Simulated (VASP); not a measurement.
# Sb (I4/mmm) in VASP: further runs

Sb is run at these levels: PBEsol; tasks: electric field gradients.

Program: VASP 6.6.1. These are calculated values, not measurements. Logs are shortened: lines on timing, memory, paths and dates and some standing lists are left out, and cuts for length are marked.

## Step 1: The cell of the first run

The structure is tetragonal, space group I4/mmm (No. 139). The conventional cell has a = 3.010 Å, b = 3.010 Å, c = 5.010 Å, α = 90.00°, β = 90.00°, γ = 90.00°. Within 4.0 Å of Sb (site symmetry 4/mmm) lie 12 Sb at 3.01 to 3.29 Å.

## Step 2: Electric field gradients, PBEsol (zz strain of +1 %)

INCAR

```
PREC = Accurate
ENCUT = 400
EDIFF = 1E-8
ISMEAR = -1
SIGMA = 0.05
LREAL = F
LASPH = T
NELM = 120
ALGO = Normal
ISIF = 2
LWAVE = F
LCHARG = F
GGA = PS
LEFG = T
NBANDS = 8
GGA_COMPAT = F
```

KPOINTS

```
Automatic mesh
0
Gamma
  19 19 19
```

POSCAR

```
Sb
1.0
   -1.5050000000      1.5050000000      2.5048000000
    1.5050000000     -1.5050000000      2.5048000000
    1.5050000000      1.5050000000     -2.5048000000
Sb
1
Direct
    0.0000000000      0.0000000000      0.0000000000
```

Potentials or basis: VASP PAW PBE potentials, release 64 (Sb).

Started as:

```bash
> cat potpaw_PBE.64/Sb/POTCAR > POTCAR
> mpirun -np 1 vasp_std > vasp.out
```

OUTCAR:

```text
PREC = Accurate
   ENCUT = 400
   EDIFF = 1E-8
   ISMEAR = -1
   LREAL = F
   LASPH = T
   NELM = 120
   ISIF = 2
   GGA = PS

 ion  position               nearest neighbor table
   1  0.000  0.000  0.000-

  LATTYP: Found a body centered tetragonal cell.
 ALAT       =     3.0100000000
 C/A-ratio  =     1.6643189369

  Lattice vectors:

 A1 = (  -1.5050000000,   1.5050000000,   2.5048000000)
 A2 = (   1.5050000000,  -1.5050000000,   2.5048000000)
 A3 = (   1.5050000000,   1.5050000000,  -2.5048000000)

Analysis of symmetry for initial positions (statically):
=====================================================================
 Subroutine PRICEL returns:
 Original cell was already a primitive cell.

 Routine SETGRP: Setting up the symmetry group for a
 body centered tetragonal supercell.

 Subroutine GETGRP returns: Found 16 space group operations
 (whereof 16 operations were pure point group operations)
 out of a pool of 16 trial point group operations.

The static configuration has the point symmetry D_4h.

Analysis of symmetry for dynamics (positions and initial velocities):
=====================================================================
 Subroutine PRICEL returns:
 Original cell was already a primitive cell.

 Routine SETGRP: Setting up the symmetry group for a
 body centered tetragonal supercell.

 Subroutine GETGRP returns: Found 16 space group operations
 (whereof 16 operations were pure point group operations)
 out of a pool of 16 trial point group operations.

The dynamic configuration has the point symmetry D_4h.

 Subroutine INISYM returns: Found 16 space group operations
 (whereof 16 operations are pure point group operations),
 and found     1 'primitive' translations

----------------------------------------------------------------------------------------

                                     Primitive cell

  volume of cell :      22.6937

  direct lattice vectors                    reciprocal lattice vectors
    -1.505000000  1.505000000  2.504800000     0.000000000  0.332225914  0.199616736
     1.505000000 -1.505000000  2.504800000     0.332225914  0.000000000  0.199616736
     1.505000000  1.505000000 -2.504800000     0.332225914  0.332225914  0.000000000

  length of vectors
     3.286954980  3.286954980  3.286954980     0.387583409  0.387583409  0.469838393

  position of ions in fractional coordinates (direct lattice)
     0.000000000  0.000000000  0.000000000

  ion indices of the primitive-cell ions
   primitive index   ion index
                 1           1

----------------------------------------------------------------------------------------

 KPOINTS: Automatic mesh

Automatic generation of k-mesh.
 Grid dimensions read from file:
 generate k-points for:   19   19   19

 Generating k-lattice:

  Cartesian coordinates                     Fractional coordinates (reciprocal lattice)
     0.000000000  0.017485574  0.010506144     0.052631579  0.000000000  0.000000000
     0.017485574  0.000000000  0.010506144     0.000000000  0.052631579  0.000000000
     0.017485574  0.017485574  0.000000000     0.000000000  0.000000000  0.052631579

  Length of vectors
     0.020399127  0.020399127  0.024728336

  Shift w.r.t. Gamma in fractional coordinates (k-lattice)
     0.000000000  0.000000000  0.000000000

 Subroutine IBZKPT returns following result:
 ===========================================

 Found    550 irreducible k-points:

 Following reciprocal coordinates:
            Coordinates               Weight
  0.000000  0.000000  0.000000      1.000000
  0.052632 -0.000000  0.000000      8.000000
  0.105263 -0.000000  0.000000      8.000000
  0.157895 -0.000000  0.000000      8.000000
  0.210526 -0.000000  0.000000      8.000000
  0.263158 -0.000000  0.000000      8.000000
[... 16 lines left out ...]
 -0.315789  0.052632 -0.000000     16.000000
 -0.263158  0.052632  0.000000     16.000000
 [... further k-points ...]
   k-points           NKPTS =    550   k-points in BZ     NKDIM =    550   number of bands    NBANDS=      8
   number of dos      NEDOS =    301   number of ions     NIONS =      1
   total plane-waves  NPLWV =  13824
   dimension x,y,z NGX =    24 NGY =   24 NGZ =   24
   dimension x,y,z NGXF=    48 NGYF=   48 NGZF=   48
   ions per type =               1
   NGX,Y,Z   is equivalent  to a cutoff of  12.14, 12.14, 12.14 a.u.
   NGXF,Y,Z  is equivalent  to a cutoff of  24.28, 24.28, 24.28 a.u.
 SYSTEM =  unknown system
   PREC   = accura    normal or accurate (medium, high low for compatibility)
   ISTART =      0    job   : 0-new  1-cont  2-samecut
   ICHARG =      2    charge: 1-file 2-atom 10-const
   ISPIN  =      1    spin polarized calculation?
   LNONCOLLINEAR =      F non collinear calculations
   LSORBIT =      F    spin-orbit coupling
   LASPH  =      T    aspherical Exc in radial PAW
   ENCUT  =  400.0 eV  29.40 Ry    5.42 a.u.   5.36  5.36  5.36*2*pi/ulx,y,z
   NELM   =    120;   NELMIN=  2; NELMDL= -5     # of ELM steps
   EDIFF  = 0.1E-07   stopping-criterion for ELM
   LREAL  =      F    real-space projection
   EDIFFG = 0.1E-06   stopping-criterion for IOM
   NSW    =      0    number of steps for IOM
   IBRION =     -1    ionic relax: 0-MD 1-quasi-New 2-CG
   NFREE  =      0    steps in history (QN), initial steepest desc. (CG)
   ISIF   =      2    stress and relaxation
   ISYM   =      2    0-nonsym 1-usesym 2-fastsym
   POTIM  = 0.5000    time-step for ionic-motion
   TEBEG  =    0.0;   TEEND  =   0.0 temperature during run
   PSTRESS=    0.0 pullay stress
   NELECT =       5.0000    total number of electrons
   NUPDOWN=      -1.0000    fix difference up-down
   EMIN   =  10.00;   EMAX   =-10.00  energy-range for DOS
   EFERMI =   0.00;   METHOD = LEGACY
   ISMEAR =    -1;   SIGMA  =   0.05  broadening in eV -4-tet -1-fermi 0-gaus
   EFERMI_NEDOS =   21; number of points for ismear=-14 and -15
   IALGO  =     38    algorithm
   IMIX   =      4    mixing-type and parameters
     AMIX     =   0.40;   BMIX     =  1.00
     AMIX_MAG =   1.60;   BMIX_MAG =  1.00
  volume/ion in A,a.u.               =      22.69       153.14
  Fermi-wavevector in a.u.,A,eV,Ry     =   0.988772  1.868508 13.302008  0.977670
  Thomas-Fermi vector in A             =   2.120323
   LORBIT       =      0    0 simple, 1 ext, 2 COOP (PROOUT), +10 PAW based schemes
   GGA     = PS    functional components
   LHFCALC =     F    Hartree Fock is set to
   AEXX    =    0.0000 exact exchange contribution
   IVDW    =     0    specifies the selected vdW correction
   LEPSILON=     F    determine dielectric tensor
   LRPA    =     F    only Hartree local field effects (RPA)
 non-spin polarized calculation
  energy-cutoff  :      400.00
  volume of cell :       22.69
 maximum number of plane-waves:       423
 NGX is ok and might be reduce to    24

 number of electron       5.0000000 magnetization

 Free energy of the ion-electron system (eV)
  ---------------------------------------------------
  ext. energy  EPLUGINS =         0.00000000
  ---------------------------------------------------
  free energy    TOTEN  =        -4.17264930 eV

  energy without entropy =       -4.16786373  energy(sigma->0) =       -4.17025651

 E-fermi :  10.8261     XC(G=0): -11.0829

 val. band max:       10.8234832730   @ k =   0.2632   0.2632   0.1579
 cond. band min:      10.8262103561   @ k =  -0.4211   0.4737   0.2632
 fundamental gap:      0.0027270832
 Fermi energy:        10.8260529667

 k-point     1 :       0.0000    0.0000    0.0000
  band No.  band energies     occupation
      1      -3.6442      2.00000
      2      17.1226      0.00000
      3      17.4868      0.00000
      4      17.4868      0.00000
      5      20.9035      0.00000
      6      21.3000      0.00000
      7      21.9924      0.00000
      8      21.9924      0.00000

 k-point     2 :       0.0526   -0.0000    0.0000
  band No.  band energies     occupation
      1      -3.5793      2.00000
      2      16.6608      0.00000
      3      17.0466      0.00000
      4      17.4521      0.00000
      5      20.5839      0.00000
      6      21.2509      0.00000
      7      22.1140      0.00000
      8      22.1264      0.00000
[... 221 lines left out ...]
 k-point    23 :      -0.3158    0.0526   -0.0000
  band No.  band energies     occupation
      1      -1.4640      2.00000
      2       8.4102      2.00000
      3      14.0575      0.00000
      4      16.7932      0.00000
      5      18.6347      0.00000
      6      20.9742      0.00000
      7      22.3384      0.00000
      8      24.0154      0.00000

 k-point    24 :      -0.2632    0.0526    0.0000
  band No.  band energies     occupation
      1      -2.1328      2.00000
      2      10.1459      2.00000
      3      14.5570      0.00000
      4      16.8774      0.00000
      5      18.9845      0.00000
      6      21.1550      0.00000
      7      22.7626      0.00000
      8      23.3420      0.00000

 [... further k-points ...]
[... 5 lines left out ...]
  --------------------------------------------------------------------------------------
  -------------------------------------------------------------------------------------
  Total        2.1167131      2.1167131      1.7888432      0.0000000     -0.0000000      0.0000000
  in kB      149.4398848    149.4398848    126.2922846      0.0000000     -0.0000000      0.0000000
  external PRESSURE =     141.7240180 kB  Pullay stress =       0.0000000 kB

 VOLUME and BASIS-vectors are now :
 -----------------------------------------------------------------------------
  energy-cutoff  :      400.00
  volume of cell :       22.69
      direct lattice vectors                 reciprocal lattice vectors
    -1.505000000  1.505000000  2.504800000     0.000000000  0.332225914  0.199616736
     1.505000000 -1.505000000  2.504800000     0.332225914  0.000000000  0.199616736
     1.505000000  1.505000000 -2.504800000     0.332225914  0.332225914  0.000000000

 POSITION                                       TOTAL-FORCE (eV/Angst)
 -----------------------------------------------------------------------------------
      0.00000      0.00000      0.00000         0.000000      0.000000      0.000000
 -----------------------------------------------------------------------------------
    total drift:                                0.000000     -0.000000     -0.000000

  FREE ENERGIE OF THE ION-ELECTRON SYSTEM (eV)
  ---------------------------------------------------
  free  energy   TOTEN  =        -4.1726492973 eV

  energy  without entropy=       -4.1678637260  energy(sigma->0) =       -4.17025651

 Electric field gradients (V/A^2)
---------------------------------------------------------------------
 ion       V_xx      V_yy      V_zz      V_xy      V_xz      V_yz
---------------------------------------------------------------------
   1     -20.409   -20.409    40.818    -0.000    -0.000    -0.000
---------------------------------------------------------------------

 Electric field gradients after diagonalization (V/A^2)
 (convention: |V_zz| > |V_xx| > |V_yy|)
----------------------------------------------------------------------
 ion       V_xx      V_yy      V_zz     asymmetry (V_yy - V_xx)/ V_zz
----------------------------------------------------------------------
   1     -20.409   -20.409    40.818       0.000
----------------------------------------------------------------------

           NMR quadrupolar parameters

 Cq : quadrupolar parameter    Cq=e*Q*V_zz/h
 eta: asymmetry parameters     (V_yy - V_xx)/ V_zz
 Q  : nuclear electric quadrupole moment in mb (millibarn)
----------------------------------------------------------------------
 ion       Cq(MHz)       eta       Q (mb)
----------------------------------------------------------------------
   1       0.099       0.000       1.000
----------------------------------------------------------------------
```

Run time: 97 s. Hardware: 1 thread of Intel Xeon 8259CL, shared host; peak memory 0.19 GiB.

What came out:

```yaml
Free_energy: -4.1726 eV
Pressure: 14.2 GPa
Band_gap_on_the_k_mesh: zero (an odd number of electrons rules out a gap without spin polarisation)
Largest_electric_field_gradient_by_atom: Sb +40.8 V/Å²
```

Levels at points of the mesh, in eV from the Fermi level:
| k point | band 1 | band 2 | band 3 | band 4 | band 5 | band 6 | band 7 |
| --- | --- | --- | --- | --- | --- | --- | --- |
| (0.00, 0.00, 0.00) | -14.47 | 6.30 | 6.66 | 6.66 | 10.08 | 10.47 | 11.17 |

Electric field gradients, principal values (V/Å²):
```tsv
atom	least	middle	greatest (by size)
1 Sb	-20.409	-20.409	40.818
```

Caveat: the cell differs from its parent crystal (zz strain of +1 %); the cell stands under pressure; without QUAD_EFG the Cq values of the log hold for a quadrupole moment of 1 mb, not for the nuclei; the PAW data sets were made with another functional, which shifts forces and pressure a little; spin-orbit coupling is left out, which moves the levels of the heavy elements; an odd number of electrons without spin polarisation forces a metal; a magnetic or distorted state may lie lower.

[end of part 1 of 3]

The gap in the log of VASP goes by the Fermi energy; the results here count the filled bands.